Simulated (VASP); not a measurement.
# WC (P1) in VASP: notebook

WC is run at these levels: PBE; tasks: single point.

Program: VASP 6.6.1. These are calculated values, not measurements. Logs are shortened: lines on timing, memory, paths and dates and some standing lists are left out, and cuts for length are marked.

## (1) The cell of the first run

The typed cell holds 8 atoms: a = 4.067 Å, b = 4.034 Å, c = 5.018 Å, α = 91.55°, β = 90.06°, γ = 91.98°.

## (2) Single point, PBE

INCAR

```
SYSTEM = WC
PREC = Accurate
ENCUT = 520
EDIFF = 1E-6
ISMEAR = 0
SIGMA = 0.15
LREAL = .False.
LASPH = .True.
NELM = 80
ALGO = Normal
ISIF = 2
LWAVE = .False.
LCHARG = .False.
GGA = PE
NBANDS = 46
```

KPOINTS

```
regular mesh
0
Gamma
  8 8 8
  0 0 0
```

POSCAR

```
WC
1.0
   -1.4605231524     -2.5342845994      2.8262119545
    1.4981699146      2.4854496674      2.8021273145
   -4.3683118872      2.4696098192     -0.0506767812
W C
4 4
Direct
    0.7493542963      0.2506973189      0.4997323366
   -0.0005945773      0.0006256359     -0.0002532756
    0.4993767629      0.5005995290     -0.0002613979
    0.2493148493      0.7506779205      0.4997081913
    0.7505672370      0.7493649381      0.3336094301
    0.0006336719      0.4993102224      0.8335747237
    0.5006832828     -0.0006502207      0.8336218627
    0.2506644770      0.2493746560      0.3336014624
```

Potentials or basis: VASP PAW PBE potentials, release 64 (W_sv, C).

On the command line:

```sh
$ cat potpaw_PBE.64/W_sv/POTCAR potpaw_PBE.64/C/POTCAR > POTCAR
$ mpirun -np 1 vasp_std > vasp.out
```

OUTCAR:

```text
SYSTEM = WC
   PREC = Accurate
   ENCUT = 520
   EDIFF = 1E-6
   ISMEAR = 0
   LREAL = .False.
   LASPH = .True.
   NELM = 80
   ISIF = 2
   GGA = PE

 ion  position               nearest neighbor table
   1  0.749  0.251  0.500-   6 2.17   5 2.17   8 2.19   5 2.20   8 2.20   7 2.21   4 2.81   4 2.81
                             3 2.88   2 2.88   4 2.91   4 2.91   3 2.92   2 2.92
   2  0.999  0.001  1.000-   8 2.17   6 2.17   7 2.19   6 2.20   7 2.20   5 2.21   3 2.81   3 2.81
                             4 2.88   1 2.88   3 2.91   3 2.91   4 2.92   1 2.92
   3  0.499  0.501  1.000-   5 2.17   7 2.17   6 2.19   7 2.20   6 2.20   8 2.21   2 2.81   2 2.81
                             1 2.88   4 2.88   2 2.91   2 2.91   1 2.92   4 2.92
   4  0.249  0.751  0.500-   7 2.17   8 2.17   5 2.19   8 2.20   5 2.20   6 2.21   1 2.81   1 2.81
                             2 2.88   3 2.88   1 2.91   1 2.91   2 2.92   3 2.92
   5  0.751  0.749  0.334-   3 2.17   1 2.17   4 2.19   1 2.20   4 2.20   2 2.21
   6  0.001  0.499  0.834-   1 2.17   2 2.17   3 2.19   2 2.20   3 2.20   4 2.21
   7  0.501  0.999  0.834-   3 2.17   4 2.17   2 2.19   3 2.20   2 2.20   1 2.21
   8  0.251  0.249  0.334-   2 2.17   4 2.17   1 2.19   4 2.20   1 2.20   3 2.21

  LATTYP: Found a triclinic cell.
 ALAT       =     5.6286770254
 B/A-ratio  =     0.7226091140
 C/A-ratio  =     0.8915656935
 COS(alpha) =     0.0010727817
 COS(beta)  =     0.0201894164
 COS(gamma) =     0.6978187652

  Lattice vectors:

 A1 = (   0.0376467622,  -0.0488349320,   5.6283392690)
 A2 = (  -1.4605231524,  -2.5342845994,   2.8262119545)
 A3 = (   4.3683118872,  -2.4696098192,   0.0506767812)

Analysis of symmetry for initial positions (statically):
=====================================================================
 Subroutine PRICEL returns:
 Original cell was already a primitive cell.

 Routine SETGRP: Setting up the symmetry group for a
 triclinic supercell.

 Subroutine GETGRP returns: Found  1 space group operations
 (whereof  1 operations were pure point group operations)
 out of a pool of  2 trial point group operations.

The static configuration has the point symmetry C_1 .

Analysis of symmetry for dynamics (positions and initial velocities):
=====================================================================
 Subroutine PRICEL returns:
 Original cell was already a primitive cell.

 Routine SETGRP: Setting up the symmetry group for a
 triclinic supercell.
[... 121 lines left out ...]
   IBRION =     -1    ionic relax: 0-MD 1-quasi-New 2-CG
   NFREE  =      0    steps in history (QN), initial steepest desc. (CG)
   ISIF   =      2    stress and relaxation
   ISYM   =      2    0-nonsym 1-usesym 2-fastsym
   POTIM  = 0.5000    time-step for ionic-motion
   TEBEG  =    0.0;   TEEND  =   0.0 temperature during run
   PSTRESS=    0.0 pullay stress
   NELECT =      72.0000    total number of electrons
   NUPDOWN=      -1.0000    fix difference up-down
   EMIN   =  10.00;   EMAX   =-10.00  energy-range for DOS
   EFERMI =   0.00;   METHOD = LEGACY
   ISMEAR =     0;   SIGMA  =   0.15  broadening in eV -4-tet -1-fermi 0-gaus
   EFERMI_NEDOS =   21; number of points for ismear=-14 and -15
   IALGO  =     38    algorithm
   IMIX   =      4    mixing-type and parameters
     AMIX     =   0.40;   BMIX     =  1.00
     AMIX_MAG =   1.60;   BMIX_MAG =  1.00
  volume/ion in A,a.u.               =      10.28        69.39
  Fermi-wavevector in a.u.,A,eV,Ry     =   1.565984  2.959281 33.365653  2.452306
  Thomas-Fermi vector in A             =   2.668379
   LORBIT       =      0    0 simple, 1 ext, 2 COOP (PROOUT), +10 PAW based schemes
   GGA     = PE    functional components
   LHFCALC =     F    Hartree Fock is set to
   AEXX    =    0.0000 exact exchange contribution
   IVDW    =     0    specifies the selected vdW correction
   LEPSILON=     F    determine dielectric tensor
   LRPA    =     F    only Hartree local field effects (RPA)
 non-spin polarized calculation
 Gauss-broadening in eV      SIGMA  =   0.15
  energy-cutoff  :      520.00
  volume of cell :       82.26
 maximum number of plane-waves:      2240
   NGX = 15   NGY = 15   NGZ = 19

 number of electron      71.9999997 magnetization

 Free energy of the ion-electron system (eV)
  ---------------------------------------------------
  ext. energy  EPLUGINS =         0.00000000
  ---------------------------------------------------
  free energy    TOTEN  =       -89.66251360 eV

  energy without entropy =      -89.64906845  energy(sigma->0) =      -89.65579103

 E-fermi :  11.2148     XC(G=0): -13.8480

 val. band max:       11.1802588836   @ k =   0.1250   0.1250   0.3750
 cond. band min:      11.2205418949   @ k =   0.5000   0.5000   0.1250
 fundamental gap:      0.0402830113
 Fermi energy:        11.2147971982

 k-point     1 :       0.0000    0.0000    0.0000
  band No.  band energies     occupation
      1     -62.7691      2.00000
      2     -62.7087      2.00000
      3     -62.6667      2.00000
      4     -62.6666      2.00000
      5     -27.4816      2.00000
      6     -27.3569      2.00000
[... 1165 lines left out ...]
     45      16.5182      0.00000
     46      16.7119      0.00000

 [... further k-points ...]

------------------------ aborting loop because EDIFF is reached ----------------------------------------

  FORCE on cell =-STRESS in cart. coord.  units (eV):
  Direction    XX          YY          ZZ          XY          YZ          ZX
  --------------------------------------------------------------------------------------
  -------------------------------------------------------------------------------------
  Total        3.1376671      6.1926892      7.7331809     -1.7851448      2.9106111     -2.2259552
  in kB       61.1114419    120.6132319    150.6169479    -34.7687538     56.6891372    -43.3542921
  external PRESSURE =     110.7805406 kB  Pullay stress =       0.0000000 kB

 VOLUME and BASIS-vectors are now :
 -----------------------------------------------------------------------------
  energy-cutoff  :      520.00
  volume of cell :       82.26
      direct lattice vectors                 reciprocal lattice vectors
    -1.460523152 -2.534284599  2.826211955    -0.085655423 -0.147878311  0.176962151
     1.498169915  2.485449667  2.802127314     0.083286087  0.150979972  0.178425215
    -4.368311887  2.469609819 -0.050676781    -0.171718866  0.101222935  0.002026863

 POSITION                                       TOTAL-FORCE (eV/Angst)
 -----------------------------------------------------------------------------------
     -2.90185     -0.04184      2.79500        -0.002928      0.002785     -0.002198
     -5.82592     -0.06224      2.77562         0.003085      0.006653     -0.000682
     -4.34654      2.44762      2.76342         0.003370      0.008645      0.006711
     -1.42237      2.46802      2.78279        -0.007473      0.005432      0.005405
     -1.43085      0.78424      4.20417         0.000661     -0.008211      0.000927
     -2.89419      3.29801      1.35868        -0.001482     -0.003688      0.000406
     -2.87558      3.27368      4.17310         0.003260     -0.007251     -0.005658
     -1.44977      0.80842      1.39030         0.001506     -0.004365     -0.004912
 -----------------------------------------------------------------------------------
    total drift:                               -0.000288      0.000052     -0.000061

  FREE ENERGIE OF THE ION-ELECTRON SYSTEM (eV)
  ---------------------------------------------------
  free  energy   TOTEN  =       -89.6625135996 eV

  energy  without entropy=      -89.6490684512  energy(sigma->0) =      -89.65579103
```

OSZICAR:

```text
N       E                     dE             d eps       ncg     rms          rms(c)
DAV:   1     0.863064554401E+03    0.86306E+03   -0.39168E+04 23960   0.180E+03
DAV:   2    -0.322232532814E+02   -0.89529E+03   -0.86871E+03 24422   0.560E+02
DAV:   3    -0.997896068065E+02   -0.67566E+02   -0.65807E+02 28044   0.140E+02
DAV:   4    -0.101928480999E+03   -0.21389E+01   -0.21251E+01 30256   0.231E+01
DAV:   5    -0.101962622983E+03   -0.34142E-01   -0.34093E-01 29262   0.306E+00    0.662E+01
DAV:   6    -0.898999495095E+02    0.12063E+02   -0.62540E+01 28826   0.358E+01    0.195E+01
DAV:   7    -0.897368489928E+02    0.16310E+00   -0.26279E+00 28110   0.690E+00    0.106E+01
DAV:   8    -0.896689176959E+02    0.67931E-01   -0.20844E-01 27460   0.217E+00    0.533E-01
DAV:   9    -0.896628175775E+02    0.61001E-02   -0.37512E-02 31498   0.712E-01    0.244E-01
DAV:  10    -0.896626672186E+02    0.15036E-03   -0.53086E-03 29572   0.421E-01    0.126E-01
DAV:  11    -0.896625310034E+02    0.13622E-03   -0.40322E-04 29458   0.132E-01    0.544E-02
DAV:  12    -0.896625280718E+02    0.29317E-05   -0.29527E-04 29040   0.746E-02    0.239E-02
DAV:  13    -0.896625133527E+02    0.14719E-04   -0.63181E-05 26478   0.311E-02    0.685E-03
DAV:  14    -0.896625135996E+02   -0.24690E-06   -0.33654E-06 22880   0.110E-02
   1 F= -.89662514E+02 E0= -.89655791E+02  d E =-.134451E-01
```

stdout:

```text
POSCAR found type information on POSCAR W C
 POSCAR found :  2 types and       8 ions
 scaLAPACK will be used
 LDA part: xc-table for (Slater+PW92), standard interpolation
 POSCAR, INCAR and KPOINTS ok, starting setup
 FFT: planning ... GRIDC
 FFT: planning ... GRID_SOFT
 FFT: planning ... GRID
 WAVECAR not read
 entering main loop
```

Run time: 14 min. Hardware: 1 thread of Intel Xeon 8259CL, shared host; peak memory 0.72 GiB.

What came out:

| Item | Value |
| --- | --- |
| Free energy | -89.6625 eV |
| Pressure | 11.1 GPa |
| Largest force | 0.011 eV/Å |
| Band gap on the k mesh | zero (bands 36 and 37 overlap by 0.72 eV) |

Forces on the atoms (eV/Å):
```
W   -0.003  0.003 -0.002
W    0.003  0.007 -0.001
W    0.003  0.009  0.007
W   -0.007  0.005  0.005
C    0.001 -0.008  0.001
C   -0.001 -0.004  0.000
C    0.003 -0.007 -0.006
C    0.002 -0.004 -0.005
```

Stress tensor (GPa, compression positive):
```
 6.11 -3.48 -4.34
-3.48 12.06  5.67
-4.34  5.67 15.06
```

Levels at points of the mesh, in eV from the Fermi level:
```
           k point  band 33  band 34  band 35  band 36  band 37  band 38  band 39  band 40
(0.00, 0.00, 0.00)    -1.26    -1.26    -0.56     0.16     2.37     3.23     3.30     4.45
(0.50, 0.00, 0.00)    -1.43    -1.43    -0.87    -0.87     0.77     0.77     3.18     3.19
(0.00, 0.50, 0.00)    -1.39    -1.39    -0.86    -0.86     0.80     0.80     3.21     3.21
(0.50, 0.50, 0.00)    -0.77    -0.45    -0.45    -0.41     0.37     1.26     1.26     2.44
(0.00, 0.00, 0.50)    -2.08    -2.08     0.15     0.43     2.79     2.79     3.76     3.76
(0.50, 0.00, 0.50)    -1.56    -1.56    -1.55    -1.55     1.99     1.99     2.11     2.11
(0.00, 0.50, 0.50)    -1.61    -1.61    -1.56    -1.56     2.06     2.06     2.07     2.07
(0.50, 0.50, 0.50)    -1.75    -1.75    -0.61    -0.41     1.34     1.34     2.32     2.48
```

Caveat: the stress differs along the axes, from 6 to 15 GPa; spin-orbit coupling is left out, which moves the levels of the heavy elements.

## (3) Single point, PBE

INCAR

```
SYSTEM = WC
PREC = Accurate
ENCUT = 600
EDIFF = 1E-6
ISMEAR = 0
SIGMA = 0.15
LREAL = .False.
LASPH = .True.
NELM = 120
ALGO = Normal
ISIF = 2
LWAVE = .False.
LCHARG = .False.
GGA = PE
NBANDS = 46
GGA_COMPAT = .False.
```

KPOINTS is that of step 2.

POSCAR

```
WC
1.0
   -1.4605231524     -2.5342845994      2.8262119545
    1.4981699146      2.4854496674      2.8021273145
   -4.3683118872      2.4696098192     -0.0506767812
W C
4 4
Direct
    0.7493542961      0.2506973193      0.4997323365
   -0.0005945771      0.0006256357     -0.0002532758
    0.4993767629      0.5005995291     -0.0002613977
    0.2493148493      0.7506779202      0.4997081914
    0.7505672374      0.7493649385      0.3336094298
    0.0006336720      0.4993102223      0.8335747239
    0.5006832827     -0.0006502207      0.8336218625
    0.2506644766      0.2493746556      0.3336014627
```

Potentials or basis: VASP PAW PBE potentials, release 64 (W_sv, C).

On the command line:

```sh
$ cat potpaw_PBE.64/W_sv/POTCAR potpaw_PBE.64/C/POTCAR > POTCAR
$ mpirun -np 1 vasp_std > vasp.out
```

It took 11 min on 1 thread of Oxide Virtual Turin-like, shared host; peak memory 0.82 GiB.

It converged, with:

- Free energy: -89.6664 eV
- Pressure: 11.0 GPa
- Largest force: 0.011 eV/Å
- Band gap on the k mesh: zero (bands 36 and 37 overlap by 0.72 eV)

Forces in eV/Å, atoms in the order of the input:
```
W   -0.003  0.003 -0.002
W    0.003  0.007 -0.001
W    0.003  0.009  0.007
W   -0.007  0.005  0.005
C    0.001 -0.008  0.001
C   -0.002 -0.004  0.000
C    0.003 -0.007 -0.006
C    0.002 -0.005 -0.005
```

Stress tensor (GPa, compression positive):
```
 6.03 -3.48 -4.33
-3.48 11.98  5.67
-4.33  5.67 14.98
```

Levels at points of the mesh, in eV from the Fermi level:
```csv
k point,band 32,band 33,band 34,band 35,band 36,band 37,band 38,band 39,band 40,band 41
"(0.00, 0.00, 0.00)",-1.98,-1.26,-1.26,-0.56,0.16,2.37,3.23,3.30,4.45,4.98
"(0.50, 0.00, 0.00)",-2.66,-1.43,-1.43,-0.87,-0.87,0.77,0.77,3.18,3.18,3.61
"(0.00, 0.50, 0.00)",-2.66,-1.39,-1.39,-0.86,-0.86,0.80,0.80,3.21,3.21,3.65
"(0.50, 0.50, 0.00)",-2.02,-0.77,-0.46,-0.45,-0.41,0.37,1.26,1.26,2.44,2.44
"(0.00, 0.00, 0.50)",-2.26,-2.08,-2.08,0.15,0.43,2.79,2.79,3.76,3.76,4.39
"(0.50, 0.00, 0.50)",-3.01,-1.56,-1.56,-1.55,-1.55,1.99,1.99,2.11,2.11,4.18
"(0.00, 0.50, 0.50)",-2.97,-1.61,-1.61,-1.56,-1.56,2.06,2.06,2.07,2.07,4.21
"(0.50, 0.50, 0.50)",-3.16,-1.75,-1.75,-0.61,-0.41,1.34,1.34,2.32,2.48,4.49
```

Caveat: the stress differs along the axes, from 6 to 15 GPa; spin-orbit coupling is left out, which moves the levels of the heavy elements.

The gap in the log of VASP goes by the Fermi energy; the results here count the filled bands.